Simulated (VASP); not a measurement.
# Zr2N (P4/mmm) in VASP: notebook

The runs below take Zr2N through single point, relaxation of cell and atoms, with PBE.

Everything below comes from runs of VASP 6.6.1. Logs are shortened: lines on timing, memory, paths and dates and some standing lists are left out, and cuts for length are marked.

### Step 1. The cell of the first run

Symmetry: P4/mmm, No. 123, tetragonal system. Conventional cell: a = 3.267 Å, b = 3.267 Å, c = 4.504 Å, α = 90.00°, β = 90.00°, γ = 90.00°. Within 3.0 Å of Zr (site symmetry 4/mmm) lie 2 N at 2.25 Å. Within 3.1 Å of Zr (site symmetry 4/mmm) lie 4 N at 2.31 Å. Within 3.0 Å of N (site symmetry 4/mmm) lie 6 Zr at 2.25 to 2.31 Å.

The cell was built from a structure type or drawn by symmetry, and may not be a known phase.

### Step 2. Single point, PBE

INCAR

```
SYSTEM = Zr2N
PREC = Accurate ; ENCUT = 600
EDIFF = 1E-6 ; ISMEAR = 0
SIGMA = 0.1 ; LREAL = .False.
LASPH = .True. ; NELM = 120
ALGO = Normal ; ISIF = 2
LWAVE = .False. ; LCHARG = .False.
GGA = PE ; NBANDS = 22
GGA_COMPAT = .False.
```

KPOINTS

```
Automatic mesh
0
Gamma
  6 6 4
  0 0 0
```

POSCAR

```
Zr2N
1.0
    3.2673017000      0.0000000000      0.0000000000
    0.0000000000      3.2673017000      0.0000000000
    0.0000000000      0.0000000000      4.5042576000
Zr N
2 1
Direct
    0.5000000000      0.5000000000      0.0000000000
    0.0000000000      0.0000000000      0.5000000000
    0.5000000000      0.5000000000      0.5000000000
```

Potentials or basis: VASP PAW PBE potentials, release 64 (Zr_sv, N).

On the command line:

```console
> cat potpaw_PBE.64/Zr_sv/POTCAR potpaw_PBE.64/N/POTCAR > POTCAR
> mpirun -np 1 vasp_std > vasp.out
```

OUTCAR:

```text
SYSTEM = Zr2N
   PREC = Accurate
   ENCUT = 600
   EDIFF = 1E-6
   ISMEAR = 0
   LREAL = .False.
   LASPH = .True.
   NELM = 120
   ISIF = 2
   GGA = PE

 ion  position               nearest neighbor table
   1  0.500  0.500  0.000-   3 2.25   3 2.25   2 3.23   2 3.23   2 3.23   2 3.23   2 3.23   2 3.23
                             2 3.23   2 3.23
   2  0.000  0.000  0.500-   3 2.31   3 2.31   3 2.31   3 2.31   1 3.23   1 3.23   1 3.23   1 3.23
                             1 3.23   1 3.23   1 3.23   1 3.23
   3  0.500  0.500  0.500-   1 2.25   1 2.25   2 2.31   2 2.31   2 2.31   2 2.31

  LATTYP: Found a simple tetragonal cell.
 ALAT       =     3.2673017000
 C/A-ratio  =     1.3785863730

  Lattice vectors:

 A1 = (   3.2673017000,   0.0000000000,   0.0000000000)
 A2 = (   0.0000000000,   3.2673017000,   0.0000000000)
 A3 = (   0.0000000000,   0.0000000000,   4.5042576000)

Analysis of symmetry for initial positions (statically):
=====================================================================
 Subroutine PRICEL returns:
 Original cell was already a primitive cell.

 Routine SETGRP: Setting up the symmetry group for a
 simple tetragonal supercell.

 Subroutine GETGRP returns: Found 16 space group operations
 (whereof 16 operations were pure point group operations)
 out of a pool of 16 trial point group operations.

The static configuration has the point symmetry D_4h.

Analysis of symmetry for dynamics (positions and initial velocities):
=====================================================================
 Subroutine PRICEL returns:
 Original cell was already a primitive cell.

 Routine SETGRP: Setting up the symmetry group for a
 simple tetragonal supercell.

 Subroutine GETGRP returns: Found 16 space group operations
 (whereof 16 operations were pure point group operations)
 out of a pool of 16 trial point group operations.

The dynamic configuration has the point symmetry D_4h.

 Subroutine INISYM returns: Found 16 space group operations
 (whereof 16 operations are pure point group operations),
 and found     1 'primitive' translations

----------------------------------------------------------------------------------------

                                     Primitive cell

  volume of cell :      48.0841

  direct lattice vectors                    reciprocal lattice vectors
     3.267301700  0.000000000  0.000000000     0.306062951  0.000000000  0.000000000
     0.000000000  3.267301700  0.000000000     0.000000000  0.306062951  0.000000000
     0.000000000  0.000000000  4.504257600     0.000000000  0.000000000  0.222012169

  length of vectors
     3.267301700  3.267301700  4.504257600     0.306062951  0.306062951  0.222012169

  position of ions in fractional coordinates (direct lattice)
     0.500000000  0.500000000  0.000000000
     0.000000000  0.000000000  0.500000000
     0.500000000  0.500000000  0.500000000

  ion indices of the primitive-cell ions
   primitive index   ion index
                 1           1
                 2           2
                 3           3

----------------------------------------------------------------------------------------

 KPOINTS: Automatic mesh

Automatic generation of k-mesh.
 Grid dimensions read from file:
 generate k-points for:    6    6    4

 Generating k-lattice:

  Cartesian coordinates                     Fractional coordinates (reciprocal lattice)
     0.051010492  0.000000000  0.000000000     0.166666667  0.000000000  0.000000000
     0.000000000  0.051010492  0.000000000     0.000000000  0.166666667  0.000000000
     0.000000000  0.000000000  0.055503042     0.000000000  0.000000000  0.250000000

  Length of vectors
     0.051010492  0.051010492  0.055503042

  Shift w.r.t. Gamma in fractional coordinates (k-lattice)
     0.000000000  0.000000000  0.000000000

 Subroutine IBZKPT returns following result:
 ===========================================

 Found     30 irreducible k-points:

 Following reciprocal coordinates:
            Coordinates               Weight
  0.000000  0.000000  0.000000      1.000000
  0.166667  0.000000  0.000000      4.000000
  0.333333  0.000000  0.000000      4.000000
  0.500000  0.000000  0.000000      2.000000
  0.166667  0.166667  0.000000      4.000000
  0.333333  0.166667  0.000000      8.000000
[... 16 lines left out ...]
  0.333333  0.000000  0.500000      4.000000
  0.500000  0.000000  0.500000      2.000000
 [... further k-points ...]
   k-points           NKPTS =     30   k-points in BZ     NKDIM =     30   number of bands    NBANDS=     22
   number of dos      NEDOS =    301   number of ions     NIONS =      3
   total plane-waves  NPLWV =  28224
   dimension x,y,z NGX =    28 NGY =   28 NGZ =   36
   dimension x,y,z NGXF=    56 NGYF=   56 NGZF=   72
   ions per type =               2   1
   NGX,Y,Z   is equivalent  to a cutoff of  14.25, 14.25, 13.29 a.u.
   NGXF,Y,Z  is equivalent  to a cutoff of  28.49, 28.49, 26.57 a.u.
 SYSTEM =  Zr2N
   PREC   = accura    normal or accurate (medium, high low for compatibility)
   ISTART =      0    job   : 0-new  1-cont  2-samecut
   ICHARG =      2    charge: 1-file 2-atom 10-const
   ISPIN  =      1    spin polarized calculation?
   LNONCOLLINEAR =      F non collinear calculations
   LSORBIT =      F    spin-orbit coupling
   LASPH  =      T    aspherical Exc in radial PAW
   ENCUT  =  600.0 eV  44.10 Ry    6.64 a.u.   6.53  6.53  9.00*2*pi/ulx,y,z
   NELM   =    120;   NELMIN=  2; NELMDL= -5     # of ELM steps
   EDIFF  = 0.1E-05   stopping-criterion for ELM
   LREAL  =      F    real-space projection
[... 7 lines left out ...]
   TEBEG  =    0.0;   TEEND  =   0.0 temperature during run
   PSTRESS=    0.0 pullay stress
   NELECT =      29.0000    total number of electrons
   NUPDOWN=      -1.0000    fix difference up-down
   EMIN   =  10.00;   EMAX   =-10.00  energy-range for DOS
   EFERMI =   0.00;   METHOD = LEGACY
   ISMEAR =     0;   SIGMA  =   0.10  broadening in eV -4-tet -1-fermi 0-gaus
   EFERMI_NEDOS =   21; number of points for ismear=-14 and -15
   IALGO  =     38    algorithm
   IMIX   =      4    mixing-type and parameters
     AMIX     =   0.40;   BMIX     =  1.00
     AMIX_MAG =   1.60;   BMIX_MAG =  1.00
  volume/ion in A,a.u.               =      16.03       108.16
  Fermi-wavevector in a.u.,A,eV,Ry     =   1.383164  2.613800 26.029877  1.913142
  Thomas-Fermi vector in A             =   2.507787
   LORBIT       =      0    0 simple, 1 ext, 2 COOP (PROOUT), +10 PAW based schemes
   GGA     = PE    functional components
   LHFCALC =     F    Hartree Fock is set to
   AEXX    =    0.0000 exact exchange contribution
   IVDW    =     0    specifies the selected vdW correction
   LEPSILON=     F    determine dielectric tensor
   LRPA    =     F    only Hartree local field effects (RPA)
 non-spin polarized calculation
 Gauss-broadening in eV      SIGMA  =   0.10
  energy-cutoff  :      600.00
  volume of cell :       48.08
 maximum number of plane-waves:      1626
 NGX is ok and might be reduce to    28
   NGX = 13   NGY = 13   NGZ = 17

 number of electron      29.0000002 magnetization

 Free energy of the ion-electron system (eV)
  ---------------------------------------------------
  ext. energy  EPLUGINS =         0.00000000
  ---------------------------------------------------
  free energy    TOTEN  =       -28.91609396 eV

  energy without entropy =      -28.90751628  energy(sigma->0) =      -28.91180512

 E-fermi :   9.8837     XC(G=0): -11.7340

 val. band max:        9.8485111675   @ k =   0.3333   0.1667   0.2500
 cond. band min:       9.9170615619   @ k =   0.3333   0.0000   0.5000
 fundamental gap:      0.0685503944
 Fermi energy:         9.8837286728

 k-point     1 :       0.0000    0.0000    0.0000
  band No.  band energies     occupation
      1     -39.0077      2.00000
      2     -38.5981      2.00000
      3     -17.3497      2.00000
      4     -16.9631      2.00000
      5     -16.9631      2.00000
      6     -16.4575      2.00000
[... 14 lines left out ...]
     21      14.8916      0.00000
     22      15.2900      0.00000

 k-point     2 :       0.1667    0.0000    0.0000
  band No.  band energies     occupation
      1     -38.9919      2.00000
      2     -38.5940      2.00000
      3     -17.2836      2.00000
      4     -17.1010      2.00000
      5     -16.9312      2.00000
      6     -16.5232      2.00000
[... 14 lines left out ...]
     21      14.7859      0.00000
     22      14.9503      0.00000

 k-point     3 :       0.3333    0.0000    0.0000
  band No.  band energies     occupation
      1     -38.9597      2.00000
      2     -38.5863      2.00000
      3     -17.3692      2.00000
      4     -17.1115      2.00000
      5     -16.8626      2.00000
      6     -16.7753      2.00000
[... 14 lines left out ...]
     21      14.0653      0.00000
     22      15.8040      0.00000

 k-point     4 :       0.5000    0.0000    0.0000
  band No.  band energies     occupation
      1     -38.9431      2.00000
      2     -38.5829      2.00000
      3     -17.4993      2.00000
      4     -16.9513      2.00000
      5     -16.8951      2.00000
      6     -16.8250      2.00000
[... 14 lines left out ...]
     21      14.7764      0.00000
     22      16.6719      0.00000

 k-point     5 :       0.1667    0.1667    0.0000
  band No.  band energies     occupation
      1     -38.9774      2.00000
      2     -38.5887      2.00000
      3     -17.2245      2.00000
      4     -17.0888      2.00000
      5     -17.0618      2.00000
      6     -16.5546      2.00000
[... 417 lines left out ...]
 k-point    22 :       0.1667    0.0000    0.5000
  band No.  band energies     occupation
      1     -38.9754      2.00000
      2     -38.6104      2.00000
      3     -17.2539      2.00000
      4     -17.0732      2.00000
      5     -16.8830      2.00000
      6     -16.6851      2.00000
[... 14 lines left out ...]
     21      14.2399      0.00000
     22      14.4013      0.00000

 k-point    23 :       0.3333    0.0000    0.5000
  band No.  band energies     occupation
      1     -38.9535      2.00000
      2     -38.5913      2.00000
      3     -17.6126      2.00000
      4     -17.2127      2.00000
      5     -16.8437      2.00000
      6     -16.5710      2.00000
[... 14 lines left out ...]
     21      15.1438      0.00000
     22      16.2980      0.00000

 k-point    24 :       0.5000    0.0000    0.5000
  band No.  band energies     occupation
      1     -38.9425      2.00000
      2     -38.5817      2.00000
      3     -17.7661      2.00000
      4     -17.2928      2.00000
      5     -16.8238      2.00000
      6     -16.5433      2.00000
[... 14 lines left out ...]
     21      15.7604      0.00000
     22      15.8115      0.00000

 [... further k-points ...]

------------------------ aborting loop because EDIFF is reached ----------------------------------------

  FORCE on cell =-STRESS in cart. coord.  units (eV):
  Direction    XX          YY          ZZ          XY          YZ          ZX
  --------------------------------------------------------------------------------------
  -------------------------------------------------------------------------------------
  Total        0.2806672      0.2806672     -0.3780159      0.0000000      0.0000000     -0.0000000
  in kB        9.3519156      9.3519156    -12.5956035      0.0000000      0.0000000     -0.0000000
  external PRESSURE =       2.0360759 kB  Pullay stress =       0.0000000 kB

 VOLUME and BASIS-vectors are now :
 -----------------------------------------------------------------------------
  energy-cutoff  :      600.00
  volume of cell :       48.08
      direct lattice vectors                 reciprocal lattice vectors
     3.267301700  0.000000000  0.000000000     0.306062951  0.000000000  0.000000000
     0.000000000  3.267301700  0.000000000     0.000000000  0.306062951  0.000000000
     0.000000000  0.000000000  4.504257600     0.000000000  0.000000000  0.222012169

 POSITION                                       TOTAL-FORCE (eV/Angst)
 -----------------------------------------------------------------------------------
      1.63365      1.63365      0.00000         0.000000      0.000000      0.000000
      0.00000      0.00000      2.25213         0.000000      0.000000      0.000000
      1.63365      1.63365      2.25213         0.000000      0.000000      0.000000
 -----------------------------------------------------------------------------------
    total drift:                                0.000000      0.000000      0.000000

  FREE ENERGIE OF THE ION-ELECTRON SYSTEM (eV)
  ---------------------------------------------------
  free  energy   TOTEN  =       -28.9160939566 eV

  energy  without entropy=      -28.9075162764  energy(sigma->0) =      -28.91180512
```

It took 45 s on 1 thread of Intel Xeon 8259CL, shared host; peak memory 0.19 GiB.

Results:

- Free energy: -28.9161 eV
- Pressure: 0.2 GPa
- Band gap on the k mesh: zero (an odd number of electrons rules out a gap without spin polarisation)

Stress tensor (GPa, compression positive):
```
 0.94  0.00  0.00
 0.00  0.94  0.00
 0.00  0.00 -1.26
```

Levels at points of the mesh, in eV from the Fermi level:
| k point | band 13 | band 14 | band 15 | band 16 | band 17 | band 18 |
| --- | --- | --- | --- | --- | --- | --- |
| (0.00, 0.00, 0.00) | -2.34 | -2.34 | 0.59 | 0.59 | 0.88 | 2.50 |
| (0.50, 0.00, 0.00) | -1.15 | -1.03 | -0.51 | 2.01 | 2.45 | 2.68 |
| (0.50, 0.50, 0.00) | -2.38 | -2.38 | -2.33 | 4.32 | 4.65 | 5.02 |
| (0.00, 0.00, 0.50) | -2.82 | -1.50 | -0.78 | 0.91 | 2.06 | 2.06 |
| (0.50, 0.00, 0.50) | -1.58 | -0.23 | 0.61 | 0.91 | 3.63 | 3.97 |
| (0.50, 0.50, 0.50) | -1.53 | -0.75 | -0.75 | 2.27 | 2.35 | 2.35 |

### Step 3. Single point, PBE

INCAR is that of step 2.

KPOINTS

```
regular mesh
0
Gamma
  14 14 10
  0 0 0
```

POSCAR is that of step 2.

Potentials or basis: VASP PAW PBE potentials, release 64 (Zr_sv, N).

On the command line:

```console
> cat potpaw_PBE.64/Zr_sv/POTCAR potpaw_PBE.64/N/POTCAR > POTCAR
> mpirun -np 1 vasp_std > vasp.out
```

Run time: 4.8 min. Hardware: 1 thread of Intel Xeon 8259CL, shared host; peak memory 0.36 GiB.

The run converged. Its results:

```
Free energy            : -28.9256 eV
Pressure               : 0.1 GPa
Band gap on the k mesh : zero (an odd number of electrons rules out a gap without spin polarisation)
```

Levels at points of the mesh, in eV from the Fermi level:
| k point | band 13 | band 14 | band 15 | band 16 | band 17 | band 18 |
| --- | --- | --- | --- | --- | --- | --- |
| (0.00, 0.00, 0.00) | -2.33 | -2.33 | 0.60 | 0.60 | 0.89 | 2.51 |
| (0.50, 0.00, 0.00) | -1.14 | -1.02 | -0.49 | 2.02 | 2.47 | 2.70 |
| (0.50, 0.50, 0.00) | -2.37 | -2.37 | -2.32 | 4.32 | 4.66 | 5.03 |
| (0.00, 0.00, 0.50) | -2.82 | -1.49 | -0.77 | 0.92 | 2.07 | 2.07 |
| (0.50, 0.00, 0.50) | -1.56 | -0.22 | 0.62 | 0.93 | 3.63 | 3.98 |
| (0.50, 0.50, 0.50) | -1.51 | -0.74 | -0.74 | 2.28 | 2.36 | 2.36 |

### Step 4. Relaxation of cell and atoms, PBE

INCAR

```
PREC = Accurate
ENCUT = 600
EDIFF = 1E-7
ISMEAR = 0
SIGMA = 0.1
LREAL = F
LASPH = T
NELM = 120
ALGO = Normal
ISIF = 3
LWAVE = F
LCHARG = F
GGA = PE
IBRION = 2
NSW = 100
EDIFFG = -0.01
GGA_COMPAT = F
NELMIN = 4
```

KPOINTS

```
Automatic mesh
0
Gamma
  14 14 10
```

POSCAR is that of step 3.

On the command line:

```console
> cat potpaw_PBE.64/Zr_sv/POTCAR potpaw_PBE.64/N/POTCAR > POTCAR
> mpirun -np 1 vasp_std > vasp.out
```

Run time: 8.8 min. Hardware: 1 thread of Intel Xeon 8259CL, shared host; peak memory 0.35 GiB.

The run converged. Its results:

```
Free energy                           : -28.9256 eV
Relaxed volume                        : 16.04 Å³/atom
Relaxed cell                          : a = 3.268 Å, b = 3.268 Å, c = 4.505 Å, α = 90.00°, β = 90.00°, γ = 90.00°
Space group after relaxing (to 0.1 Å) : P4/mmm (No. 123)
Energy gained by relaxing             : 0.0 meV/atom
Ionic steps                           : 3
Pressure after relaxing               : 0.0 GPa
Band gap on the k mesh                : zero (an odd number of electrons rules out a gap without spin polarisation)
```

Final structure:
```xyz
3
Lattice="3.2678 0.0000 0.0000 0.0000 3.2678 0.0000 0.0000 0.0000 4.5054" Properties=species:S:1:pos:R:3 pbc="T T T"
Zr    1.6339    1.6339    0.0000
Zr    0.0000    0.0000    2.2527
N     1.6339    1.6339    2.2527
```

Levels at points of the mesh, in eV from the Fermi level:
```csv
k point,band 12,band 13,band 14,band 15,band 16,band 17,band 18
"(0.00, 0.00, 0.00)",-2.47,-2.33,-2.33,0.60,0.60,0.89,2.51
"(0.50, 0.00, 0.00)",-3.70,-1.14,-1.02,-0.49,2.02,2.46,2.71
"(0.50, 0.50, 0.00)",-2.83,-2.36,-2.36,-2.32,4.32,4.66,5.03
"(0.00, 0.00, 0.50)",-2.82,-2.82,-1.49,-0.77,0.92,2.07,2.07
"(0.50, 0.00, 0.50)",-5.02,-1.56,-0.22,0.62,0.92,3.63,3.98
"(0.50, 0.50, 0.50)",-4.09,-1.51,-0.74,-0.74,2.28,2.36,2.36
```

### Step 5. Overview

| task | cell | k mesh | gap on the mesh (eV) | pressure (GPa) |
| --- | --- | --- | --- | --- |
| single point | as given | 6 × 6 × 4 | none | 0.2 |
| single point | as given | 14 × 14 × 10 | none | 0.1 |
| relaxation of cell and atoms | relaxed | 14 × 14 × 10 | none | 0.0 |

Alike in all rows: level PBE; potentials or basis VASP PAW PBE potentials, release 64 (Zr_sv, N); no spin polarisation; cutoff (eV) 600; smearing gaussian 0.1 eV.

Absolute energies hang on the potentials; compare differences alone.
